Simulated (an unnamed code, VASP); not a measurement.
**Two plane-wave programs on ZnO5**

```xyz
6
Lattice="0.0000 3.0316 3.0316 3.0316 0.0000 3.0316 3.0316 3.0316 0.0000" Properties=species:S:1:pos:R:3 pbc="T T T"
Zn    0.0000    0.0000    0.0000
O     4.5473    4.5473    4.5473
O     3.7893    3.7893    2.2738
O     3.7893    2.2738    3.7893
O     2.2738    2.2738    2.2738
O     2.2738    3.7893    3.7893
```

Change from the starting cell: species swapped into the ErCu5 type (F-43m, No. 216).

Alike in both runs: functional PBE; k mesh 10 × 10 × 10; occupations gaussian, width 0.1 eV; collinear spin.

The unnamed code relaxed the structure, and its values are those at the end. VASP's run is a single point on that final structure, the one shown.

|  | VASP | unnamed code |
| --- | --- | --- |
| version | VASP 6.6.1 | unnamed code |
| potentials or method | VASP PAW PBE potentials, release 64 (Zn, O) | scalar-relativistic, plane waves, PAW |
| plane-wave cutoff (eV) | 520 | 420 |
| valence electrons in the cell | 42 | 42 |

VASP gave:

```
gap on the k mesh at the Fermi level (eV)                     : none
pressure (GPa)                                                : -0.1
net moment per atom (μB)                                      : 0.63
size of the moment on the site where the two differ most (μB) : 1.26
```

Task: Which values does the unnamed code return?

Result: gap on the k mesh at the Fermi level (eV): none; pressure (GPa): 0.0; net moment per atom (μB): 0.63; size of the moment on the site where the two differ most (μB): 1.46.

Site moments also hang on the region over which each program counts them. A gap of «none» marks a metal or a gap that the smearing closes. The functional is the same, so the differences come from potentials, cutoffs and numerics.

How long it took:

- unnamed code: 205 s of wall time on 1 thread of an Arm Neoverse N1, started by `dft run input.yaml --threads 1 --pin off --max-ram 2560MiB --backend cpu --events-out ev --progress --plain --runs-dir out`.

Each run was timed once on a shared host, so it is rough. The unnamed code's time covers its whole relaxation, of 7 steps. The unnamed code was a development build. These times show the scale of the cost.
